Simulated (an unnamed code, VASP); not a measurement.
**One calculation of HfO2, two programs**

INCAR

```
SYSTEM = HfO2
ALGO = Normal
EDIFF = 1E-8
ENCUT = 520
GGA = PE
GGA_COMPAT = .False.
ISIF = 2
ISMEAR = -1
LASPH = .True.
LCHARG = .False.
LEFG = .True.
LREAL = .False.
LWAVE = .False.
NBANDS = 18
NELM = 120
PREC = Accurate
SIGMA = 0.01
```

KPOINTS

```
k-points
0
Gamma
  8 8 8
  0 0 0
```

File POSCAR:

```
HfO2
1.0
    0.0000000000      2.5575000000      2.5575000000
    2.5575000000      0.0000000000      2.5575000000
    2.5575000000      2.5575000000      0.0000000000
Hf O
1 2
Direct
    0.0000000000      0.0000000000      0.0000000000
    0.2500000000      0.2500000000      0.2500000000
    0.7500000000      0.7500000000      0.7500000000
```

Input for the unnamed code:

```yaml
crystal:
  lattice:
    - [0.0, 2.5575, 2.5575]
    - [2.5575, 0.0, 2.5575]
    - [2.5575, 2.5575, 0.0]
  atoms:
    - { symbol: Hf, position: [0.0, 0.0, 0.0] }
    - { symbol: O, position: [0.25, 0.25, 0.25] }
    - { symbol: O, position: [0.75, 0.75, 0.75] }
kpoints:
  mp_grid: { grid: [8, 8, 8] }
  band_path:
    path:
      - [0.0, 0.0, 0.0]
      - [0.5, 0.0, 0.5]
      - [0.625, 0.25, 0.625]
      - [0.375, 0.375, 0.75]
      - [0.0, 0.0, 0.0]
      - [0.5, 0.5, 0.5]
      - [0.5, 0.25, 0.75]
      - [0.5, 0.0, 0.5]
    npoints: 8
scf:
  occupations: { method: fermi_dirac, width: 0.01 }
hamiltonian:
  xc: pbe
  pseudopotentials: { kind: paw }
output:
  forces: true
  stress: true
  eigenvalues: true
  efg: { contact_densities: true }
  populations: true
  bader: true
  dos: { projected: true, de: 0.2, e_range: [-14, 8] }
```

Alike in both runs: task electric field gradients; functional PBE; k mesh 8 × 8 × 8; occupations fermi-dirac, width 0.01 eV; no spin polarisation.

|  | VASP | unnamed code |
| --- | --- | --- |
| version | VASP 6.6.1 | unnamed code |
| potentials or method | VASP PAW PBE potentials, release 64 (Hf_pv, O) | PAW with the unnamed code's default frozen-core files, scalar-relativistic |
| plane-wave cutoff (eV) | 520 | 420 |
| valence electrons in the cell | 22 | 38 |

VASP gave:

```
gap on the k mesh at the Fermi level (eV) : 3.73
pressure (GPa)                            : -6.0
```

Problem. What did the unnamed code give for the same quantities?

Solution. gap on the k mesh at the Fermi level (eV): 3.72; pressure (GPa): -2.5.

VASP's potentials hold 22 valence electrons a cell and the unnamed code's 38, so a difference there can come from the potentials and not from the codes.

Spin-orbit coupling is off throughout.
